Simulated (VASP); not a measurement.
# Si2N (I4_1/amd) in VASP: single point with PBE

Aim: the single point of Si2N with PBE.

Everything below comes from runs of VASP 6.6.1. Logs are shortened: lines on timing, memory, paths and dates and some standing lists are left out, and cuts for length are marked.

**1. The cell of the first run**

The structure is tetragonal, space group I4_1/amd (No. 141). The conventional cell has a = 4.218 Å, b = 4.218 Å, c = 7.313 Å, α = 90.00°, β = 90.00°, γ = 90.00°. Within 2.8 Å of Si (site symmetry 2mm) lie 3 N at 2.13 Å and 6 Si at 2.44 to 2.79 Å. Within 2.8 Å of N (site symmetry -4m2) lie 6 Si at 2.13 Å and 4 N at 2.79 Å.

The cell was generated, and may not be a known phase.

**2. Single point, PBE**

The input, INCAR:

```
PREC = Accurate
ENCUT = 600
EDIFF = 1E-6
ISMEAR = 0
SIGMA = 0.2
LREAL = F
LASPH = T
NELM = 120
ALGO = Normal
ISIF = 2
LWAVE = F
LCHARG = T
GGA = PE
LELF = T
LVHAR = T
NBANDS = 22
GGA_COMPAT = F
```

The input, KPOINTS:

```
Automatic mesh
0
Gamma
  5 5 5
```

The input, POSCAR:

```
Si2N
1.0
   -2.1088474515      2.1088474515      3.6562827608
    2.1088474515     -2.1088474515      3.6562827608
    2.1088474515      2.1088474515     -3.6562827608
Si N
4 2
Direct
    0.2083375570      0.2083375570      0.0000000000
   -0.0416624430      0.4583375570      0.5000000000
    0.5416624430      1.0416624430      0.5000000000
    0.7916624430      0.7916624430      0.0000000000
    0.5000000000      0.5000000000      0.0000000000
    0.2500000000      0.7500000000      0.5000000000
```

Potentials or basis: VASP PAW PBE potentials, release 64 (Si, N).

Run with:

```
$ cat potpaw_PBE.64/Si/POTCAR potpaw_PBE.64/N/POTCAR > POTCAR
$ mpirun -np 1 vasp_std > vasp.out
```

OUTCAR:

```text
PREC = Accurate
   ENCUT = 600
   EDIFF = 1E-6
   ISMEAR = 0
   LREAL = F
   LASPH = T
   NELM = 120
   ISIF = 2
   GGA = PE

 ion  position               nearest neighbor table
   1  0.208  0.208  0.000-   6 2.13   6 2.13   5 2.13   3 2.44   3 2.44   2 2.79   2 2.79   2 2.79
                             2 2.79   4 3.04   4 3.04   4 3.04   4 3.04   4 3.05
   2  0.958  0.458  0.500-   5 2.13   5 2.13   6 2.13   4 2.44   4 2.44   1 2.79   1 2.79   1 2.79
                             1 2.79   3 3.04   3 3.04   3 3.04   3 3.04   3 3.05
   3  0.542  0.042  0.500-   5 2.13   5 2.13   6 2.13   1 2.44   1 2.44   4 2.79   4 2.79   4 2.79
                             4 2.79   2 3.04   2 3.04   2 3.04   2 3.04   2 3.05
   4  0.792  0.792  0.000-   6 2.13   6 2.13   5 2.13   2 2.44   2 2.44   3 2.79   3 2.79   3 2.79
                             3 2.79   1 3.04   1 3.04   1 3.04   1 3.04   1 3.05
   5  0.500  0.500  0.000-   3 2.13   2 2.13   3 2.13   2 2.13   1 2.13   4 2.13
   6  0.250  0.750  0.500-   4 2.13   1 2.13   4 2.13   1 2.13   2 2.13   3 2.13

  LATTYP: Found a body centered tetragonal cell.
 ALAT       =     4.2176949030
 C/A-ratio  =     1.7337824783

  Lattice vectors:

 A1 = (  -2.1088474515,   2.1088474515,   3.6562827608)
 A2 = (   2.1088474515,  -2.1088474515,   3.6562827608)
 A3 = (   2.1088474515,   2.1088474515,  -3.6562827608)

Analysis of symmetry for initial positions (statically):
=====================================================================
 Subroutine PRICEL returns:
 Original cell was already a primitive cell.

 Routine SETGRP: Setting up the symmetry group for a
 body centered tetragonal supercell.

 Subroutine GETGRP returns: Found 16 space group operations
 (whereof  8 operations were pure point group operations)
 out of a pool of 16 trial point group operations.

The static configuration has the point symmetry D_2d.
 The point group associated with its full space group is D_4h.

Analysis of symmetry for dynamics (positions and initial velocities):
=====================================================================
 Subroutine PRICEL returns:
 Original cell was already a primitive cell.

 Routine SETGRP: Setting up the symmetry group for a
 body centered tetragonal supercell.

 Subroutine GETGRP returns: Found 16 space group operations
 (whereof  8 operations were pure point group operations)
 out of a pool of 16 trial point group operations.

The dynamic configuration has the point symmetry D_2d.
 The point group associated with its full space group is D_4h.

 Subroutine INISYM returns: Found 16 space group operations
 (whereof  8 operations are pure point group operations),
 and found     1 'primitive' translations

----------------------------------------------------------------------------------------

                                     Primitive cell

  volume of cell :      65.0414

  direct lattice vectors                    reciprocal lattice vectors
    -2.108847451  2.108847451  3.656282761     0.000000000  0.237096334  0.136750911
     2.108847451 -2.108847451  3.656282761     0.237096334  0.000000000  0.136750911
     2.108847451  2.108847451 -3.656282761     0.237096334  0.237096334  0.000000000

  length of vectors
     4.718355516  4.718355516  4.718355516     0.273706930  0.273706930  0.335304851

  position of ions in fractional coordinates (direct lattice)
     0.208337557  0.208337557  0.000000000
     0.958337557  0.458337557  0.500000000
     0.541662443  0.041662443  0.500000000
     0.791662443  0.791662443  0.000000000
     0.500000000  0.500000000  0.000000000
     0.250000000  0.750000000  0.500000000

  ion indices of the primitive-cell ions
   primitive index   ion index
                 1           1
                 2           2
                 3           3
                 4           4
                 5           5
                 6           6

----------------------------------------------------------------------------------------

 KPOINTS: Automatic mesh

Automatic generation of k-mesh.
 Grid dimensions read from file:
 generate k-points for:    5    5    5

 Generating k-lattice:

  Cartesian coordinates                     Fractional coordinates (reciprocal lattice)
     0.000000000  0.047419267  0.027350182     0.200000000  0.000000000 -0.000000000
     0.047419267  0.000000000  0.027350182     0.000000000  0.200000000 -0.000000000
     0.047419267  0.047419267  0.000000000     0.000000000  0.000000000  0.200000000

  Length of vectors
     0.054741386  0.054741386  0.067060970

  Shift w.r.t. Gamma in fractional coordinates (k-lattice)
     0.000000000  0.000000000  0.000000000

 Subroutine IBZKPT returns following result:
 ===========================================

 Found     18 irreducible k-points:

 Following reciprocal coordinates:
            Coordinates               Weight
  0.000000  0.000000  0.000000      1.000000
  0.200000  0.000000 -0.000000      8.000000
  0.400000  0.000000  0.000000      8.000000
  0.200000  0.200000 -0.000000      8.000000
  0.400000  0.200000 -0.000000     16.000000
 -0.400000  0.200000 -0.000000     16.000000
[... 10 lines left out ...]
 -0.400000  0.400000  0.400000      4.000000
 -0.400000 -0.400000  0.400000      2.000000
   k-points           NKPTS =     18   k-points in BZ     NKDIM =     18   number of bands    NBANDS=     22
   number of dos      NEDOS =    301   number of ions     NIONS =      6
   total plane-waves  NPLWV =  64000
   dimension x,y,z NGX =    40 NGY =   40 NGZ =   40
   dimension x,y,z NGXF=    80 NGYF=   80 NGZF=   80
   ions per type =               4   2
   NGX,Y,Z   is equivalent  to a cutoff of  14.09, 14.09, 14.09 a.u.
   NGXF,Y,Z  is equivalent  to a cutoff of  28.19, 28.19, 28.19 a.u.
 SYSTEM =  unknown system
   PREC   = accura    normal or accurate (medium, high low for compatibility)
   ISTART =      0    job   : 0-new  1-cont  2-samecut
   ICHARG =      2    charge: 1-file 2-atom 10-const
   ISPIN  =      1    spin polarized calculation?
   LNONCOLLINEAR =      F non collinear calculations
   LSORBIT =      F    spin-orbit coupling
   LASPH  =      T    aspherical Exc in radial PAW
   ENCUT  =  600.0 eV  44.10 Ry    6.64 a.u.   9.42  9.42  9.42*2*pi/ulx,y,z
   NELM   =    120;   NELMIN=  2; NELMDL= -5     # of ELM steps
   EDIFF  = 0.1E-05   stopping-criterion for ELM
   LREAL  =      F    real-space projection
   EDIFFG = 0.1E-04   stopping-criterion for IOM
   NSW    =      0    number of steps for IOM
   IBRION =     -1    ionic relax: 0-MD 1-quasi-New 2-CG
   NFREE  =      0    steps in history (QN), initial steepest desc. (CG)
   ISIF   =      2    stress and relaxation
   ISYM   =      2    0-nonsym 1-usesym 2-fastsym
   POTIM  = 0.5000    time-step for ionic-motion
   TEBEG  =    0.0;   TEEND  =   0.0 temperature during run
   PSTRESS=    0.0 pullay stress
   NELECT =      26.0000    total number of electrons
   NUPDOWN=      -1.0000    fix difference up-down
   EMIN   =  10.00;   EMAX   =-10.00  energy-range for DOS
   EFERMI =   0.00;   METHOD = LEGACY
   ISMEAR =     0;   SIGMA  =   0.20  broadening in eV -4-tet -1-fermi 0-gaus
   EFERMI_NEDOS =   21; number of points for ismear=-14 and -15
   IALGO  =     38    algorithm
   IMIX   =      4    mixing-type and parameters
     AMIX     =   0.40;   BMIX     =  1.00
     AMIX_MAG =   1.60;   BMIX_MAG =  1.00
  volume/ion in A,a.u.               =      10.84        73.15
  Fermi-wavevector in a.u.,A,eV,Ry     =   1.205968  2.278950 19.787765  1.454360
  Thomas-Fermi vector in A             =   2.341649
   LORBIT       =      0    0 simple, 1 ext, 2 COOP (PROOUT), +10 PAW based schemes
   GGA     = PE    functional components
   LHFCALC =     F    Hartree Fock is set to
   AEXX    =    0.0000 exact exchange contribution
   IVDW    =     0    specifies the selected vdW correction
   LEPSILON=     F    determine dielectric tensor
   LRPA    =     F    only Hartree local field effects (RPA)
 non-spin polarized calculation
 Gauss-broadening in eV      SIGMA  =   0.20
  energy-cutoff  :      600.00
  volume of cell :       65.04
 maximum number of plane-waves:      2181
 NGX is ok and might be reduce to    40
   NGX = 19   NGY = 19   NGZ = 19

 number of electron      26.0000000 magnetization

 Free energy of the ion-electron system (eV)
  ---------------------------------------------------
  ext. energy  EPLUGINS =         0.00000000
  ---------------------------------------------------
  free energy    TOTEN  =       -35.78712293 eV

  energy without entropy =      -35.75297498  energy(sigma->0) =      -35.77004895

 E-fermi :  11.4842     XC(G=0): -11.8472

 val. band max:       11.4524197907   @ k =  -0.4000   0.2000  -0.0000
 cond. band min:      11.5463677873   @ k =   0.2000   0.2000  -0.0000
 fundamental gap:      0.0939479966
 Fermi energy:        11.4842265909

 k-point     1 :       0.0000    0.0000    0.0000
  band No.  band energies     occupation
      1      -7.6767      2.00000
      2      -3.8390      2.00000
      3       1.4647      2.00000
      4       2.9495      2.00000
      5       3.9329      2.00000
      6       3.9329      2.00000
[... 14 lines left out ...]
     21      20.3898      0.00000
     22      20.3898      0.00000

 k-point     2 :       0.2000    0.0000   -0.0000
  band No.  band energies     occupation
      1      -7.3889      2.00000
      2      -4.1264      2.00000
      3       0.4244      2.00000
      4       2.5012      2.00000
      5       3.2490      2.00000
      6       3.5175      2.00000
[... 14 lines left out ...]
     21      18.5723      0.00000
     22      18.8955      0.00000

 k-point     3 :       0.4000    0.0000    0.0000
  band No.  band energies     occupation
      1      -6.7029      2.00000
      2      -4.8164      2.00000
      3      -0.8295      2.00000
      4       1.8362      2.00000
      5       3.4096      2.00000
      6       3.6962      2.00000
[... 14 lines left out ...]
     21      17.6633      0.00000
     22      18.0755      0.00000

 k-point     4 :       0.2000    0.2000   -0.0000
  band No.  band energies     occupation
      1      -6.9805      2.00000
      2      -4.5187      2.00000
      3      -0.2368      2.00000
      4       1.8524      2.00000
      5       2.3825      2.00000
      6       3.3141      2.00000
[... 14 lines left out ...]
     21      18.4528      0.00000
     22      18.8853      0.00000

 k-point     5 :       0.4000    0.2000   -0.0000
  band No.  band energies     occupation
      1      -6.3297      2.00000
      2      -5.0560      2.00000
      3      -0.9740      2.00000
      4       1.3632      2.00000
      5       2.0138      2.00000
      6       3.4120      2.00000
[... 14 lines left out ...]
     21      17.3988      0.00000
     22      18.0464      0.00000

 k-point     6 :      -0.4000    0.2000   -0.0000
  band No.  band energies     occupation
      1      -6.6462      2.00000
      2      -4.7041      2.00000
      3      -0.6005      2.00000
      4       1.4422      2.00000
      5       2.1733      2.00000
      6       3.0540      2.00000
[... 14 lines left out ...]
     21      17.4597      0.00000
     22      18.5608      0.00000

 k-point     7 :      -0.2000    0.2000    0.0000
  band No.  band energies     occupation
      1      -7.2507      2.00000
      2      -4.1700      2.00000
      3       0.4934      2.00000
      4       1.9098      2.00000
      5       1.9867      2.00000
      6       3.8456      2.00000
[... 174 lines left out ...]
      6       3.9420      2.00000
[... 14 lines left out ...]
     21      16.8952      0.00000
     22      18.3235      0.00000

 k-point    15 :      -0.2000   -0.4000    0.2000
  band No.  band energies     occupation
      1      -6.8352      2.00000
      2      -4.8424      2.00000
      3      -0.3096      2.00000
      4       1.5186      2.00000
      5       2.6084      2.00000
      6       3.5990      2.00000
[... 14 lines left out ...]
     21      17.4865      0.00000
     22      18.6959      0.00000

 k-point    16 :      -0.2000   -0.2000    0.2000
  band No.  band energies     occupation
      1      -7.3728      2.00000
      2      -4.2959      2.00000
      3       0.9166      2.00000
      4       2.3683      2.00000
      5       2.8030      2.00000
      6       2.8030      2.00000
[... 14 lines left out ...]
     21      18.8201      0.00000
     22      18.8201      0.00000

 k-point    17 :      -0.4000    0.4000    0.4000
  band No.  band energies     occupation
      1      -5.9867      2.00000
      2      -5.7668      2.00000
      3      -0.6456      2.00000
      4       0.8537      2.00000
      5       2.2791      2.00000
      6       3.7849      2.00000
[... 14 lines left out ...]
     21      17.3330      0.00000
     22      17.3375      0.00000

 k-point    18 :      -0.4000   -0.4000    0.4000
  band No.  band energies     occupation
      1      -6.5268      2.00000
      2      -5.3641      2.00000
      3       0.5340      2.00000
      4       1.0189      2.00000
      5       2.1282      2.00000
      6       2.1282      2.00000
[... 14 lines left out ...]
     21      16.1395      0.00000
     22      16.1395      0.00000

------------------------ aborting loop because EDIFF is reached ----------------------------------------

  FORCE on cell =-STRESS in cart. coord.  units (eV):
  Direction    XX          YY          ZZ          XY          YZ          ZX
  --------------------------------------------------------------------------------------
  -------------------------------------------------------------------------------------
  Total       -0.0093254     -0.0093254     -0.1888014      0.0000000      0.0000000      0.0000000
  in kB       -0.2297142     -0.2297142     -4.6507801      0.0000000      0.0000000      0.0000000
  external PRESSURE =      -1.7034028 kB  Pullay stress =       0.0000000 kB

 VOLUME and BASIS-vectors are now :
 -----------------------------------------------------------------------------
  energy-cutoff  :      600.00
  volume of cell :       65.04
      direct lattice vectors                 reciprocal lattice vectors
    -2.108847451  2.108847451  3.656282761     0.000000000  0.237096334  0.136750911
     2.108847451 -2.108847451  3.656282761     0.237096334  0.000000000  0.136750911
     2.108847451  2.108847451 -3.656282761     0.237096334  0.237096334  0.000000000

 POSITION                                       TOTAL-FORCE (eV/Angst)
 -----------------------------------------------------------------------------------
      0.00000      0.00000      1.52348        -0.000000     -0.000000     -0.002909
      0.00000      2.10885      3.35162         0.000000      0.000000     -0.002909
      0.00000      2.10885      0.30466        -0.000000     -0.000000      0.002909
      0.00000      0.00000      5.78908        -0.000000     -0.000000      0.002909
      0.00000      0.00000      3.65628         0.000000      0.000000      0.000000
      2.10885      0.00000      1.82814         0.000000      0.000000      0.000000
 -----------------------------------------------------------------------------------
    total drift:                                0.000000     -0.000000      0.000000

  FREE ENERGIE OF THE ION-ELECTRON SYSTEM (eV)
  ---------------------------------------------------
  free  energy   TOTEN  =       -35.7871229339 eV

  energy  without entropy=      -35.7529749758  energy(sigma->0) =      -35.77004895
```

Run time: 72 s. Hardware: 1 thread of Intel Xeon 8481C, shared host; peak memory 0.23 GiB.

What came out:

```
Free energy            : -35.7871 eV
Pressure               : -0.2 GPa
Band gap on the k mesh : zero (bands 13 and 14 overlap by 1.29 eV)
```

Forces in eV/Å, atoms in the order of the input:
```
Si   0.000  0.000 -0.003
Si   0.000  0.000 -0.003
Si   0.000  0.000  0.003
Si   0.000  0.000  0.003
N    0.000  0.000  0.000
N    0.000  0.000  0.000
```

The gap in the log of VASP goes by the Fermi energy; the results here count the filled bands.